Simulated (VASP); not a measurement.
CsEu3, 4 atoms in the cell. Symmetry: Fm-3m, No. 225, cubic system. The conventional cell has a = 9.473 Å, b = 9.473 Å, c = 9.473 Å, α = 90.00°, β = 90.00°, γ = 90.00°. Eu (site symmetry m-3m) has 8 Eu at 4.10 Å and 6 Cs at 4.74 Å within 5.4 Å. Eu (site symmetry -43m) has 10 Eu at 4.10 to 4.74 Å and 4 Cs at 4.10 Å within 5.4 Å. Cs (site symmetry m-3m) has 14 Eu at 4.10 to 4.74 Å within 5.4 Å. 

```yaml
Program: VASP 6.6.1
Task: single point
Functional: PBE
Potentials_or_basis: VASP PAW PBE potentials, release 64 (Eu, Cs_sv)
Cutoff: 690 eV
k_mesh: 5 × 5 × 5
Occupations: fermi-dirac, width 0.05 eV
Spin: collinear spin, ferromagnetic start
Starting_moments: "[7.0, 7.0, 7.0, 0.0] μB"
Dipole_correction: no
Second_try: not_converged
Further_INCAR_settings: ALGO = All; EDIFF = 1e-06; NBANDS = 42
```

Potentials or basis: VASP PAW PBE potentials, release 64 (Eu, Cs_sv).

The run is started by

```console
$ cat potpaw_PBE.64/Eu/POTCAR potpaw_PBE.64/Cs_sv/POTCAR > POTCAR
$ mpirun -np 4 vasp_std > vasp.out
```

Hardware: 4 MPI ranks on Intel(R) Xeon(R) Platinum 8375C CPU @ 2.90GHz (Ice Lake) (shared host).

Question: Estimate the wall time of this run.

Answer: It took 27 min on 4 MPI ranks on Intel(R) Xeon(R) Platinum 8375C CPU @ 2.90GHz (Ice Lake), on a shared host, peak memory 0.98 GiB a rank. Counts: scf iterations 137, k points 10.
